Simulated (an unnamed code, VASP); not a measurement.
## One calculation of RbNa3Te2, two programs

```
Rb Na Te
1.0
    -3.18768    3.18768    4.31725
     3.18768   -3.18768    4.31725
     3.18768    3.18768   -4.31725
Rb Na Te
1 3 2
Cartesian
  0.0000 0.0000 4.3173
  0.0000 3.1877 0.0000
  3.1877 0.0000 0.0000
  0.0000 0.0000 0.0000
  0.0000 0.0000 1.9730
  0.0000 0.0000 6.6615
```

Alike in both runs: task relaxation of cell and atoms; functional PBE; k mesh 4 × 4 × 4; occupations gaussian, width 0.1 eV; no spin polarisation.

|  | VASP | unnamed code |
| --- | --- | --- |
| version | VASP 6.6.1 | unnamed code |
| potentials or method | VASP PAW PBE potentials, release 64 (Rb_sv, Na_pv, Te), cutoff 600 eV | scalar-relativistic, plane waves, PAW |
| valence electrons in the cell | 42 | 68 |

```tsv
	VASP	unnamed code	unnamed code less VASP
gap on the k mesh at the Fermi level, each at its own relaxed structure (eV)	none	none	-
relaxed volume (Å³/atom)	51.89	52.62	+0.737
relaxed cell length with the largest relative difference (Å)	7.852	7.879	+0.0272
```

A gap of «none» marks a metal or a gap that the smearing closes. VASP's potentials hold 42 valence electrons a cell and the unnamed code's 68, so a difference there can come from the potentials and not from the codes.

Neither program's run includes spin-orbit coupling. Noted on VASP's run: the volume moved by over 15 %.

Cost of the runs:

- unnamed code: 110 s of wall time on 1 thread of an Intel Xeon Platinum 8259CL (Skylake/Cascade Lake), started by `dft run input.yaml --threads 1 --pin off --max-ram 2560MiB --backend cpu --events-out ev --progress --plain --runs-dir out`.

Each run was timed once on a shared host, so it is rough. The unnamed code's time covers its whole relaxation, of 15 steps. The unnamed code was a development build. These times show the scale of the cost.
